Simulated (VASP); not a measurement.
# TiHg3Sb2: single point with PBE

The system is TiHg3Sb2.

```
Ti Hg Sb
1.0
     5.55756    0.00000    0.00000
    -2.77878    4.81298    0.00000
     0.00000    0.00000    5.88260
Ti Hg Sb
1 3 2
Direct
  0.00000 0.00000 0.00000
  0.50000 0.00000 0.50000
  0.50000 0.50000 0.50000
  0.00000 0.50000 0.50000
  0.33333 0.66667 0.00000
  0.66667 0.33333 0.00000
```

The cell was generated, and may not be a known phase.

| Item | Value |
| --- | --- |
| Program | VASP 6.6.1 |
| Task | single point |
| Functional | PBE |
| Potentials or basis | VASP PAW PBE potentials, release 64 (Ti_sv, Hg, Sb) |
| Cutoff | 520 eV |
| k mesh | 6 × 6 × 4 |
| Occupations | gaussian, width 0.1 eV |
| Spin | no spin polarisation |

```json
{
 "Pressure": "0.4 GPa",
 "Band gap on the k mesh": "zero (bands 29 and 30 overlap by 0.56 eV)"
}
```

Stress tensor (GPa, compression positive):
```
0.49 0.00 0.00
0.00 0.49 0.00
0.00 0.00 0.37
```

Levels at points of the mesh, in eV from the Fermi level:
```tsv
k point	band 25	band 26	band 27	band 28	band 29	band 30	band 31	band 32	band 33	band 34
(0.00, 0.00, 0.00)	-3.24	-1.06	-1.06	-0.28	0.23	0.23	0.37	0.93	0.93	1.08
(0.50, 0.00, 0.00)	-2.98	-2.90	-1.38	-0.47	-0.25	0.05	0.07	0.76	0.77	1.28
(0.00, 0.00, 0.50)	-2.44	-0.37	-0.37	-0.23	-0.23	-0.18	0.23	0.23	0.84	1.59
(0.50, 0.00, 0.50)	-2.87	-1.47	-0.75	-0.39	0.19	0.23	0.64	0.80	1.23	1.65
```

Run time: 6 min on 1 thread of Intel(R) Xeon(R) Platinum 8375C CPU @ 2.90GHz (Ice Lake) (shared host), peak memory 0.35 GiB.

Caveat: spin-orbit coupling is left out, which moves the levels of the heavy elements.
